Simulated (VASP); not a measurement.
# Au in VASP: single point with PBEsol+D4

Aim: the single point of Au with PBEsol+D4.

Program: VASP 6.6.1. These are calculated values, not measurements. Logs are shortened: lines on timing, memory, paths and dates and some standing lists are left out, and cuts for length are marked.

## Step 1: The cell of the first run

The cell holds a slab with vacuum, 9 atoms: a = 4.914 Å, b = 4.914 Å, c = 21.585 Å, α = 90.00°, β = 90.00°, γ = 120.00°.

## Step 2: Single point, PBEsol+D4

File INCAR:

```
PREC     = Accurate       # precision mode
ENCUT    = 400            # plane-wave cutoff, eV
EDIFF    = 1E-6           # SCF threshold, eV
ISMEAR   = 1              # smearing method
SIGMA    = 0.1            # smearing width, eV
LREAL    = False          # projectors in reciprocal space
LASPH    = True           # aspherical terms in the spheres
NELM     = 120            # most SCF steps
ALGO     = Normal         # electronic algorithm
ISIF     = 2              # what is computed and relaxed
LWAVE    = False          # write WAVECAR
LCHARG   = True           # write CHGCAR
LDIPOL   = True         
IDIPOL   = 3            
DIPOL    = 0.5 0.5 0.436
GGA      = PS             # functional
IVDW     = 13             # dispersion correction
LELF     = True           # ELF
LVHAR    = True         
LVACPOTAV= True         
NBANDS   = 60             # bands
GGA_COMPAT= False        
NELMDL   = -8
```

File KPOINTS:

```
Automatic mesh
0
Gamma
  9 9 1
```

File POSCAR:

```
Au
1.0
    4.9137360773      0.0000000000      0.0000000000
   -2.4568680386      4.2554202705      0.0000000000
    0.0000000000      0.0000000000     21.5850862099
Au
9
Direct
    0.3333333333      0.6666668333      0.3242979867
    0.0000001667      0.0000000000      0.3242979867
    0.6666665000      0.3333331667      0.3242979867
    0.3333333333      0.3336124744      0.4357857120
   -0.0002791411      0.6663875256      0.4357857120
    0.6669458077      0.0000000000      0.4357857120
    0.3333333333      0.0000000000      0.5465892435
    0.0000000000      0.3333333333      0.5473164456
    0.6666666667      0.6666666667      0.5473164456
```

Potentials or basis: VASP PAW PBE potentials, release 64 (Au).

The run is started by

```console
$ cat potpaw_PBE.64/Au/POTCAR > POTCAR
$ mpirun -np 1 vasp_std > vasp.out
```

OUTCAR:

```text
PREC = Accurate
   ENCUT = 400
   EDIFF = 1E-6
   ISMEAR = 1
   LREAL = False
   LASPH = True
   NELM = 120
   ISIF = 2
   GGA = PS
   IVDW = 13
   NELMDL = -8

 ion  position               nearest neighbor table
   1  0.333  0.667  0.324-   2 2.84   3 2.84   3 2.84   3 2.84   2 2.84   2 2.84   4 2.91   5 2.91
                             6 2.91
   2  0.000  0.000  0.324-   1 2.84   3 2.84   1 2.84   3 2.84   3 2.84   1 2.84   6 2.91   5 2.91
                             4 2.91
   3  0.667  0.333  0.324-   2 2.84   1 2.84   1 2.84   1 2.84   2 2.84   2 2.84   5 2.91   4 2.91
                             6 2.91
   4  0.333  0.334  0.436-   5 2.84   5 2.84   6 2.84   6 2.84   6 2.84   5 2.84   7 2.90   1 2.91
                             8 2.91   9 2.91   2 2.91   3 2.91
   5  1.000  0.666  0.436-   4 2.84   6 2.84   4 2.84   6 2.84   6 2.84   4 2.84   7 2.90   3 2.91
                             9 2.91   8 2.91   2 2.91   1 2.91
   6  0.667  0.000  0.436-   5 2.84   4 2.84   5 2.84   4 2.84   4 2.84   5 2.84   7 2.90   2 2.91
                             9 2.91   8 2.91   3 2.91   1 2.91
   7  0.333  0.000  0.547-   8 2.84   9 2.84   9 2.84   8 2.84   8 2.84   9 2.84   6 2.90   4 2.90
                             5 2.90
   8  0.000  0.333  0.547-   9 2.84   9 2.84   9 2.84   7 2.84   7 2.84   7 2.84   4 2.91   6 2.91
                             5 2.91
   9  0.667  0.667  0.547-   8 2.84   8 2.84   8 2.84   7 2.84   7 2.84   7 2.84   5 2.91   6 2.91
                             4 2.91

  LATTYP: Found a hexagonal cell.
 ALAT       =     4.9137360773
 C/A-ratio  =     4.3928053665

  Lattice vectors:

 A1 = (   4.9137360773,   0.0000000000,   0.0000000000)
 A2 = (  -2.4568680386,   4.2554202705,   0.0000000000)
 A3 = (   0.0000000000,   0.0000000000,  21.5850862099)

Analysis of symmetry for initial positions (statically):
=====================================================================
 Subroutine PRICEL returns:
 Original cell was already a primitive cell.

 Routine SETGRP: Setting up the symmetry group for a
 hexagonal supercell.

 Subroutine GETGRP returns: Found  6 space group operations
 (whereof  2 operations were pure point group operations)
 out of a pool of 24 trial point group operations.

The static configuration has the point symmetry C_1h.
 The point group associated with its full space group is C_3v.

Analysis of symmetry for dynamics (positions and initial velocities):
=====================================================================
 Subroutine PRICEL returns:
 Original cell was already a primitive cell.

 Routine SETGRP: Setting up the symmetry group for a
 hexagonal supercell.

 Subroutine GETGRP returns: Found  6 space group operations
 (whereof  2 operations were pure point group operations)
 out of a pool of 24 trial point group operations.

The dynamic configuration has the point symmetry C_1h.
 The point group associated with its full space group is C_3v.

 Subroutine INISYM returns: Found  6 space group operations
 (whereof  2 operations are pure point group operations),
[... 120 lines left out ...]
  Thomas-Fermi vector in A             =   2.118747
   LORBIT       =      0    0 simple, 1 ext, 2 COOP (PROOUT), +10 PAW based schemes
   GGA     = PS    functional components
   LHFCALC =     F    Hartree Fock is set to
   AEXX    =    0.0000 exact exchange contribution
   IVDW    =    13    specifies the selected vdW correction
   LEPSILON=     F    determine dielectric tensor
   LRPA    =     F    only Hartree local field effects (RPA)
 non-spin polarized calculation
 Methfessel and Paxton  Order N= 1 SIGMA  =   0.10
  energy-cutoff  :      400.00
  volume of cell :      451.34
 maximum number of plane-waves:      8232
   NGX = 17   NGY = 17   NGZ = 71

 dipolmoment           0.000000      0.000000      0.012114 electrons x Angstroem

 number of electron      98.9999985 magnetization

 dipolmoment           0.000000      0.000000     -0.000181 electrons x Angstroem

 Free energy of the ion-electron system (eV)
  ---------------------------------------------------
  ext. energy  EPLUGINS =         0.00000000
  ---------------------------------------------------
  free energy    TOTEN  =       -32.87289975 eV

  energy without entropy =      -32.86953089  energy(sigma->0) =      -32.87177680

 E-fermi :  -0.4396     XC(G=0):  -5.0668

 val. band max:       -0.5204022833   @ k =   0.3333   0.1111   0.0000
 cond. band min:      -0.4208032414   @ k =   0.2222   0.1111   0.0000
 fundamental gap:      0.0995990419
 Fermi energy:        -0.4395573363

 k-point     1 :       0.0000    0.0000    0.0000
  band No.  band energies     occupation
      1      -9.6956      2.00000
      2      -8.1883      2.00000
      3      -7.7466      2.00000
      4      -6.0595      2.00000
      5      -6.0595      2.00000
      6      -6.0095      2.00000
[... 745 lines left out ...]
     59       6.4927      0.00000
     60       6.5040      0.00000

------------------------ aborting loop because EDIFF is reached ----------------------------------------

  DFT-D4 for vdW energy calculation

  Edisp (eV):   -2.42469

  FORCE on cell =-STRESS in cart. coord.  units (eV):
  Direction    XX          YY          ZZ          XY          YZ          ZX
  --------------------------------------------------------------------------------------
  -------------------------------------------------------------------------------------
  Total      -7.44468    -7.44468    -0.02991    -0.00000     0.00000     0.00000
  in kB     -26.42705   -26.42705    -0.10616    -0.00000     0.00000     0.00000
  external pressure =      -17.65 kB  Pullay stress =        0.00 kB

 VOLUME and BASIS-vectors are now :
 -----------------------------------------------------------------------------
  energy-cutoff  :      400.00
  volume of cell :      451.34
      direct lattice vectors                 reciprocal lattice vectors
     4.913736077  0.000000000  0.000000000     0.203511134  0.117497208  0.000000000
    -2.456868039  4.255420271  0.000000000     0.000000000  0.234994416  0.000000000
     0.000000000  0.000000000 21.585086210     0.000000000  0.000000000  0.046328284

 POSITION                                       TOTAL-FORCE (eV/Angst)
 -----------------------------------------------------------------------------------
     -0.00000      2.83695      7.00000        -0.000238      0.000412      0.002840
      0.00000      0.00000      7.00000         0.000476      0.000000      0.002840
      2.45687      1.41847      7.00000        -0.000238     -0.000412      0.002840
      0.81827      1.41966      9.40647         0.000613     -0.001062     -0.016252
      3.27514      2.83576      9.40647         0.000613      0.001062     -0.016252
      3.27720      0.00000      9.40647        -0.001226      0.000000     -0.016252
      1.63791      0.00000     11.79818         0.000000      0.000000      0.046545
     -0.81896      1.41847     11.81387         0.000000      0.000000     -0.003154
      1.63791      2.83695     11.81387         0.000000      0.000000     -0.003154
 -----------------------------------------------------------------------------------
    total drift:                               -0.000001     -0.000000     -0.000108

  FREE ENERGIE OF THE ION-ELECTRON SYSTEM (eV)
  ---------------------------------------------------
  free  energy   TOTEN  =       -35.2975855221 eV

  energy  without entropy=      -35.2942166613  energy(sigma->0) =      -35.29646257

 vacuum level on the upper side and lower side of the slab         4.925         4.927
```

stdout:

```text
POSCAR found type information on POSCAR Au
 POSCAR found :  1 types and       9 ions
 scaLAPACK will be used
 -----------------------------------------------------------------------------
|                                                                             |
[... 23 lines left out ...]
|     field-free region was found. Please increase the size of  your cell     |
|     in the dimension of the dipole correction to obtain accurate            |
|     workfunction values.                                                    |
|                                                                             |
 -----------------------------------------------------------------------------
```

It took 7.6 min on 1 thread of Intel Xeon 8481C, shared host; peak memory 0.45 GiB.

Results:

| Item | Value |
| --- | --- |
| Free energy | -35.2976 eV |
| Largest force | 0.047 eV/Å |
| Band gap on the k mesh | zero (an odd number of electrons rules out a gap without spin polarisation) |
| Dispersion energy per atom | -0.269 eV |

Forces in eV/Å, atoms in the order of the input:
```
Au   0.000  0.000  0.003
Au   0.000  0.000  0.003
Au   0.000  0.000  0.003
Au   0.001 -0.001 -0.016
Au   0.001  0.001 -0.016
Au  -0.001  0.000 -0.016
Au   0.000  0.000  0.047
Au   0.000  0.000 -0.003
Au   0.000  0.000 -0.003
```

Caveat: the PAW data sets were made with another functional, which shifts forces and pressure a little; spin-orbit coupling is left out, which moves the levels of the heavy elements.

The gap in the log of VASP goes by the Fermi energy; the results here count the filled bands.